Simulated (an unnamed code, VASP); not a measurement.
**KF: VASP beside the unnamed code**

The input INCAR:

```
SYSTEM = KF
PREC = Accurate
ENCUT = 600
EDIFF = 1E-6
ISMEAR = 0
SIGMA = 0.5
LREAL = .False.
LASPH = .True.
NELM = 120
ALGO = Normal
ISIF = 2
LWAVE = .False.
LCHARG = .True.
GGA = PE
LELF = .True.
LVHAR = .True.
NBANDS = 15
GGA_COMPAT = .False.
```

KPOINTS

```
Automatic mesh
0
Gamma
  8 8 8
  0 0 0
```

The input POSCAR:

```
KF
1.0
    0.0000000000      2.6544134050      2.6544134050
    2.6544134050      0.0000000000      2.6544134050
    2.6544134050      2.6544134050      0.0000000000
K F
1 1
Direct
    0.0000000000      0.0000000000      0.0000000000
    0.5000000000      0.5000000000      0.5000000000
```

Input for the unnamed code:

```yaml
crystal:
  lattice:
    - [0.0, 2.654413405, 2.654413405]
    - [2.654413405, 0.0, 2.654413405]
    - [2.654413405, 2.654413405, 0.0]
  atoms:
    - { symbol: K, position: [0.0, 0.0, 0.0] }
    - { symbol: F, position: [0.5, 0.5, 0.5] }
basis: {}
kpoints:
  mp_grid: { grid: [8, 8, 8] }
hamiltonian:
  xc: pbe
scf:
  occupations: { method: gaussian, width: 0.5 }
  algorithm: direct_min
  max_iter: 58
output:
  forces: true
  stress: true
  eigenvalues: true
```

Alike in both runs: task single point; functional PBE; k mesh 8 × 8 × 8; occupations gaussian, width 0.5 eV; no spin polarisation.

```csv
,VASP,unnamed code
version,VASP 6.6.1,unnamed code
potentials or method,"VASP PAW PBE potentials, release 64 (K_sv, F)","scalar-relativistic, plane waves, PAW"
plane-wave cutoff (eV),600,420
valence electrons in the cell,16,16
```

The unnamed code gave:

| Quantity | Value |
| --- | --- |
| gap on the k mesh at the Fermi level (eV) | 6.29 |
| least direct gap on the mesh (eV) | 6.29 |
| pressure (GPa) | 2.1 |

Q: Estimate VASP's values.

A: gap on the k mesh at the Fermi level (eV): 6.27; least direct gap on the mesh (eV): 6.27; pressure (GPa): 2.1.

With one functional, cell and mesh, what is left measures potentials, basis and numerics.

Run times:

- unnamed code: 3 s of wall time on 1 thread of an Arm Neoverse N1, started by `dft run input.yaml --threads 1 --pin off --max-ram 2048MiB --backend cpu --events-out ev --progress --plain --runs-dir out`.

Each time is that of a single run on a host shared with other jobs, which can slow it. A time includes anything else that the run computed. The unnamed code was a development build. These times show the scale of the cost.
